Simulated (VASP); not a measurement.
# AlB2Sb3 (P-3m1) in VASP: relaxation of cell and atoms with PBE

Aim: the relaxation of cell and atoms of AlB2Sb3 with PBE.

Everything below comes from runs of VASP 6.6.1. Logs are shortened: lines on timing, memory, paths and dates and some standing lists are left out, and cuts for length are marked.

## Step 1: The cell of the first run

The structure is trigonal, space group P-3m1 (No. 164). The conventional cell has a = 5.761 Å, b = 5.761 Å, c = 4.721 Å, α = 90.00°, β = 90.00°, γ = 120.00°. Al (site symmetry -3m) has 6 B at 3.45 Å and 12 Sb at 3.72 Å within 4.5 Å. Within 2.9 Å of B (site symmetry 3m) lie 3 Sb at 2.19 Å. Sb (site symmetry 2/m) has 2 B at 2.19 Å and 4 Sb at 2.88 Å within 2.9 Å.

The cell was generated, and may not be a known phase.

## Step 2: Relaxation of cell and atoms, PBE

INCAR

```
PREC = Accurate ; ENCUT = 500
EDIFF = 1E-7 ; ISMEAR = 0
SIGMA = 0.2 ; LREAL = F
LASPH = T ; NELM = 120
ALGO = Normal ; ISIF = 3
LWAVE = F ; LCHARG = F
GGA = PE ; IBRION = 2
NSW = 36 ; EDIFFG = -0.08
GGA_COMPAT = F ; NELMIN = 4
```

KPOINTS

```
Automatic mesh
0
Gamma
  3 3 4
```

POSCAR

```
AlB2Sb3
1.0
    5.7611619300      0.0000000000      0.0000000000
   -2.8805809600      4.9893125900      0.0000000000
    0.0000000000      0.0000000000      4.7213474700
Al B Sb
1 2 3
Direct
    0.0000000000      0.0000000000      0.5000000000
    0.3333333300      0.6666666700      0.6978568400
    0.6666666700      0.3333333300      0.3021431600
    0.0000000000      0.5000000000      0.0000000000
    0.5000000000      0.0000000000      0.0000000000
    0.5000000000      0.5000000000      0.0000000000
```

Potentials or basis: VASP PAW PBE potentials, release 64 (Al, B, Sb).

Run with:

```bash
cat potpaw_PBE.64/Al/POTCAR potpaw_PBE.64/B/POTCAR potpaw_PBE.64/Sb/POTCAR > POTCAR
mpirun -np 1 vasp_std > vasp.out
```

OUTCAR:

```text
PREC = Accurate
   ENCUT = 500
   EDIFF = 1E-7
   ISMEAR = 0
   LREAL = F
   LASPH = T
   NELM = 120
   ISIF = 3
   GGA = PE
   IBRION = 2
   NSW = 36
   EDIFFG = -0.08
   NELMIN = 4

 ion  position               nearest neighbor table
   1  0.000  0.000  0.500-
   2  0.333  0.667  0.698-   4 2.19   5 2.19   6 2.19
   3  0.667  0.333  0.302-   4 2.19   5 2.19   6 2.19
   4  0.000  0.500  0.000-   2 2.19   3 2.19   6 2.88   6 2.88   5 2.88   5 2.88
   5  0.500  0.000  0.000-   2 2.19   3 2.19   6 2.88   6 2.88   4 2.88   4 2.88
   6  0.500  0.500  0.000-   2 2.19   3 2.19   4 2.88   4 2.88   5 2.88   5 2.88

  LATTYP: Found a hexagonal cell.
 ALAT       =     5.7611619300
 C/A-ratio  =     0.8195130648

  Lattice vectors:

 A1 = (   5.7611619300,   0.0000000000,   0.0000000000)
 A2 = (  -2.8805809600,   4.9893125900,   0.0000000000)
 A3 = (   0.0000000000,   0.0000000000,   4.7213474700)

Analysis of symmetry for initial positions (statically):
=====================================================================
 Subroutine PRICEL returns:
 Original cell was already a primitive cell.

 Routine SETGRP: Setting up the symmetry group for a
 hexagonal supercell.

 Subroutine GETGRP returns: Found 12 space group operations
 (whereof 12 operations were pure point group operations)
 out of a pool of 24 trial point group operations.

The static configuration has the point symmetry D_3d.

Analysis of symmetry for dynamics (positions and initial velocities):
=====================================================================
 Subroutine PRICEL returns:
 Original cell was already a primitive cell.

 Routine SETGRP: Setting up the symmetry group for a
 hexagonal supercell.

 Subroutine GETGRP returns: Found 12 space group operations
 (whereof 12 operations were pure point group operations)
 out of a pool of 24 trial point group operations.

The dynamic configuration has the point symmetry D_3d.

 Subroutine INISYM returns: Found 12 space group operations
 (whereof 12 operations are pure point group operations),
 and found     1 'primitive' translations

----------------------------------------------------------------------------------------

                                     Primitive cell

  volume of cell :     135.7115

  direct lattice vectors                    reciprocal lattice vectors
     5.761161930  0.000000000  0.000000000     0.173576097  0.100214206  0.000000000
    -2.880580960  4.989312590  0.000000000     0.000000000  0.200428412  0.000000000
     0.000000000  0.000000000  4.721347470     0.000000000  0.000000000  0.211803941

  length of vectors
     5.761161930  5.761161930  4.721347470     0.200428412  0.200428412  0.211803941

  position of ions in fractional coordinates (direct lattice)
     0.000000000  0.000000000  0.500000000
     0.333333330  0.666666670  0.697856840
     0.666666670  0.333333330  0.302143160
     0.000000000  0.500000000  0.000000000
     0.500000000  0.000000000  0.000000000
     0.500000000  0.500000000  0.000000000

  ion indices of the primitive-cell ions
   primitive index   ion index
                 1           1
                 2           2
                 3           3
                 4           4
                 5           5
                 6           6

----------------------------------------------------------------------------------------

 KPOINTS: Automatic mesh

Automatic generation of k-mesh.
 Grid dimensions read from file:
 generate k-points for:    3    3    4

 Generating k-lattice:

  Cartesian coordinates                     Fractional coordinates (reciprocal lattice)
     0.057858699  0.033404735  0.000000000     0.333333333 -0.000000000  0.000000000
     0.000000000  0.066809471  0.000000000     0.000000000  0.333333333  0.000000000
     0.000000000  0.000000000  0.052950985     0.000000000  0.000000000  0.250000000

  Length of vectors
     0.066809471  0.066809471  0.052950985

  Shift w.r.t. Gamma in fractional coordinates (k-lattice)
     0.000000000  0.000000000  0.000000000

 Subroutine IBZKPT returns following result:
 ===========================================

 Found     10 irreducible k-points:

 Following reciprocal coordinates:
            Coordinates               Weight
  0.000000  0.000000  0.000000      1.000000
  0.333333  0.000000  0.000000      6.000000
  0.333333  0.333333  0.000000      2.000000
  0.000000  0.000000  0.250000      2.000000
  0.333333  0.000000  0.250000      6.000000
  0.000000  0.333333  0.250000      6.000000
  0.333333  0.333333  0.250000      4.000000
  0.000000  0.000000  0.500000      1.000000
  0.333333  0.000000  0.500000      6.000000
  0.333333  0.333333  0.500000      2.000000
   k-points           NKPTS =     10   k-points in BZ     NKDIM =     10   number of bands    NBANDS=     16
   number of dos      NEDOS =    301   number of ions     NIONS =      6
   total plane-waves  NPLWV =  63504
   dimension x,y,z NGX =    42 NGY =   42 NGZ =   36
   dimension x,y,z NGXF=    84 NGYF=   84 NGZF=   72
   ions per type =               1   2   3
   NGX,Y,Z   is equivalent  to a cutoff of  12.12, 12.12, 12.68 a.u.
   NGXF,Y,Z  is equivalent  to a cutoff of  24.24, 24.24, 25.35 a.u.
 SYSTEM =  unknown system
   PREC   = accura    normal or accurate (medium, high low for compatibility)
   ISTART =      0    job   : 0-new  1-cont  2-samecut
   ICHARG =      2    charge: 1-file 2-atom 10-const
   ISPIN  =      1    spin polarized calculation?
   LNONCOLLINEAR =      F non collinear calculations
   LSORBIT =      F    spin-orbit coupling
   LASPH  =      T    aspherical Exc in radial PAW
   ENCUT  =  500.0 eV  36.75 Ry    6.06 a.u.  10.50 10.50  8.61*2*pi/ulx,y,z
   NELM   =    120;   NELMIN=  4; NELMDL= -5     # of ELM steps
   EDIFF  = 0.1E-06   stopping-criterion for ELM
   LREAL  =      F    real-space projection
   EDIFFG = -.8E-01   stopping-criterion for IOM
   NSW    =     36    number of steps for IOM
   IBRION =      2    ionic relax: 0-MD 1-quasi-New 2-CG
   NFREE  =      1    steps in history (QN), initial steepest desc. (CG)
   ISIF   =      3    stress and relaxation
   ISYM   =      2    0-nonsym 1-usesym 2-fastsym
   POTIM  = 0.5000    time-step for ionic-motion
   TEBEG  =    0.0;   TEEND  =   0.0 temperature during run
   PSTRESS=    0.0 pullay stress
   NELECT =      24.0000    total number of electrons
   NUPDOWN=      -1.0000    fix difference up-down
   EMIN   =  10.00;   EMAX   =-10.00  energy-range for DOS
   EFERMI =   0.00;   METHOD = LEGACY
   ISMEAR =     0;   SIGMA  =   0.20  broadening in eV -4-tet -1-fermi 0-gaus
   EFERMI_NEDOS =   21; number of points for ismear=-14 and -15
   IALGO  =     38    algorithm
   IMIX   =      4    mixing-type and parameters
     AMIX     =   0.40;   BMIX     =  1.00
     AMIX_MAG =   1.60;   BMIX_MAG =  1.00
  volume/ion in A,a.u.               =      22.62       152.64
  Fermi-wavevector in a.u.,A,eV,Ry     =   0.918910  1.736488 11.488700  0.844396
  Thomas-Fermi vector in A             =   2.044045
   LORBIT       =      0    0 simple, 1 ext, 2 COOP (PROOUT), +10 PAW based schemes
   GGA     = PE    functional components
   LHFCALC =     F    Hartree Fock is set to
   AEXX    =    0.0000 exact exchange contribution
   IVDW    =     0    specifies the selected vdW correction
   LEPSILON=     F    determine dielectric tensor
   LRPA    =     F    only Hartree local field effects (RPA)
 conjugate gradient relaxation of ions
 non-spin polarized calculation
 Gauss-broadening in eV      SIGMA  =   0.20
  energy-cutoff  :      500.00
  volume of cell :      135.71
 maximum number of plane-waves:      3467
 NGX is ok and might be reduce to    42
   NGX = 21   NGY = 21   NGZ = 17

--------------------------------------- Ionic step        1  -------------------------------------------

 number of electron      24.0000003 magnetization

 Free energy of the ion-electron system (eV)
  ---------------------------------------------------
  ext. energy  EPLUGINS =         0.00000000
  ---------------------------------------------------
  free energy    TOTEN  =       -19.71047696 eV

  energy without entropy =      -19.67122084  energy(sigma->0) =      -19.69084890

------------------------ aborting loop because EDIFF is reached ----------------------------------------

  FORCE on cell =-STRESS in cart. coord.  units (eV):
  Direction    XX          YY          ZZ          XY          YZ          ZX
  --------------------------------------------------------------------------------------
  -------------------------------------------------------------------------------------
  Total       10.9492136     10.9492136      7.5791276      0.0000000      0.0000000     -0.0000000
  in kB      129.2637496    129.2637497     89.4773354      0.0000001      0.0000000     -0.0000000
  external PRESSURE =     116.0016116 kB  Pullay stress =       0.0000000 kB
[... 680 lines left out ...]
  band No.  band energies     occupation
      1      -2.6850      2.00000
      2      -2.6850      2.00000
      3      -0.6670      2.00000
      4      -0.6670      2.00000
      5      -0.4231      2.00000
      6       1.8041      2.00000
[... 8 lines left out ...]
     15       7.9385      0.00000
     16       8.6768      0.00000

[... ionic steps 4 to 32 ...]

--------------------------------------- Ionic step       33  -------------------------------------------

 number of electron      23.9999996 magnetization

------------------------ aborting loop because EDIFF is reached ----------------------------------------

  FORCE on cell =-STRESS in cart. coord.  units (eV):
  Direction    XX          YY          ZZ          XY          YZ          ZX
  --------------------------------------------------------------------------------------
  -------------------------------------------------------------------------------------
  Total        0.1486335      0.1486335     -0.5196933      0.0000000      0.0000000      0.0000000
  in kB        1.9480433      1.9480433     -6.8112843      0.0000000      0.0000000      0.0000000
  external PRESSURE =      -0.9717326 kB  Pullay stress =       0.0000000 kB
[... 65 lines left out ...]
  energy  without entropy=      -23.6570404131  energy(sigma->0) =      -23.69588160

--------------------------------------- Ionic step       35  -------------------------------------------

 number of electron      23.9999996 magnetization

 Free energy of the ion-electron system (eV)
  ---------------------------------------------------
  ext. energy  EPLUGINS =         0.00000000
  ---------------------------------------------------
  free energy    TOTEN  =       -23.73547204 eV

  energy without entropy =      -23.66048465  energy(sigma->0) =      -23.69797835

 E-fermi :   7.1693     XC(G=0): -10.0570

 val. band max:        7.1092190495   @ k =   0.3333   0.0000   0.5000
 cond. band min:       7.1870911085   @ k =   0.3333   0.3333   0.2500
 fundamental gap:      0.0778720589
 Fermi energy:         7.1693446852

 k-point     1 :       0.0000    0.0000    0.0000
  band No.  band energies     occupation
      1      -6.1701      2.00000
      2      -2.6528      2.00000
      3      -2.6528      2.00000
      4      -2.1950      2.00000
      5       1.9581      2.00000
      6       1.9581      2.00000
[... 212 lines left out ...]
  FREE ENERGIE OF THE ION-ELECTRON SYSTEM (eV)
  ---------------------------------------------------
  free  energy   TOTEN  =       -23.7354720430 eV

  energy  without entropy=      -23.6604846499  energy(sigma->0) =      -23.69797835

 reached required accuracy - stopping structural energy minimisation
```

Wall time 11 min (1 thread of Intel Xeon 8481C, shared host); peak memory 0.26 GiB.

Results:

| Property | Result |
| --- | --- |
| Free energy | -23.7355 eV |
| Relaxed volume | 20.29 Å³/atom |
| Relaxed cell | a = 6.558 Å, b = 6.558 Å, c = 3.268 Å, α = 90.00°, β = 90.00°, γ = 120.00° |
| Space group after relaxing (to 0.1 Å) | P6/mmm (No. 191) |
| Pressure after relaxing | 0.2 GPa |
| Largest force after relaxing | 0.054 eV/Å |
| Band gap on the k mesh | zero (bands 12 and 13 overlap by 2.12 eV) |

Forces in eV/Å, atoms in the order of the input:
```
Al   0.000  0.000  0.000
B    0.000  0.000 -0.054
B    0.000  0.000  0.054
Sb   0.000  0.000  0.000
Sb   0.000  0.000  0.000
Sb   0.000  0.000  0.000
```

Final structure:
```yaml
crystal:
  lattice:
    - [6.55806, 0.00000, 0.00000]
    - [-3.27903, 5.67945, 0.00000]
    - [0.00000, 0.00000, 3.26833]
  atoms:
    - { symbol: Al, position: [0.00000, 0.00000, 0.50000] }
    - { symbol: B, position: [0.33333, 0.66667, 0.50216] }
    - { symbol: B, position: [0.66667, 0.33333, 0.49784] }
    - { symbol: Sb, position: [0.00000, 0.50000, 0.00000] }
    - { symbol: Sb, position: [0.50000, 0.00000, 0.00000] }
    - { symbol: Sb, position: [0.50000, 0.50000, 0.00000] }
```

Levels at points of the mesh, in eV from the Fermi level:
```tsv
k point	band 10	band 11	band 12	band 13	band 14	band 15
(0.00, 0.00, 0.00)	-0.36	0.17	1.33	1.92	3.58	3.58
(0.00, 0.00, 0.50)	-2.37	-2.18	-1.13	-0.79	-0.79	2.97
```

Caveat: the k points lie up to 0.48 Å⁻¹ apart in the final cell, too coarse for converged energies and pressures of a metal; a cell axis changed by over 15 % at a fixed basis, so the end point is rough; spin-orbit coupling is left out, which moves the levels of the heavy elements; the relaxation stopped at a loose force limit of 0.08 eV/Å, so its end isn't a converged minimum.

The gap in the log of VASP goes by the Fermi energy; the results here count the filled bands.